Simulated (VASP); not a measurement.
C: single point with PBE+D3(BJ)

Crystal: C.

```xyz
4
Lattice="1.2694 0.7329 6.8306 -1.2694 0.7329 6.8306 0.0000 -1.4658 6.8306" Properties=species:S:1:pos:R:3 pbc="T T T"
C     0.0000    0.0000    1.6630
C     0.0000    0.0000   18.8290
C     0.0000    0.0000    5.1673
C     0.0000    0.0000   15.3246
```

This cell differs from its parent crystal: strain +0.030 along x and y, -0.015 along z.

```yaml
Program: VASP 6.6.1
Task: single point
Functional: PBE
Dispersion: D3(BJ)
Potentials_or_basis: VASP PAW PBE potentials, release 64 (C)
Cutoff: 520 eV
k_mesh: 18 × 18 × 18
Occupations: gaussian, width 0.03 eV
Spin: no spin polarisation
```

| Item | Value |
| --- | --- |
| Pressure | -21.4 GPa |
| Largest force | 0.005 eV/Å |
| Dispersion energy per atom | -0.149 eV |

Forces in eV/Å, atoms in the order of the input:
```
C    0.000  0.000 -0.005
C    0.000  0.000  0.005
C    0.000  0.000 -0.002
C    0.000  0.000  0.002
```

Stress tensor (GPa, compression positive):
```
-32.44   0.00   0.00
  0.00 -32.44   0.00
  0.00   0.00   0.72
```

Wall time 21 min on 1 thread of Intel(R) Xeon(R) 6975P-C (Granite Rapids), with other jobs on the host, peak memory 0.55 GiB.

Caveat: the cell differs from its parent crystal (strain +0.030 along x and y, -0.015 along z); the stress differs along the axes, from -32 to 1 GPa.
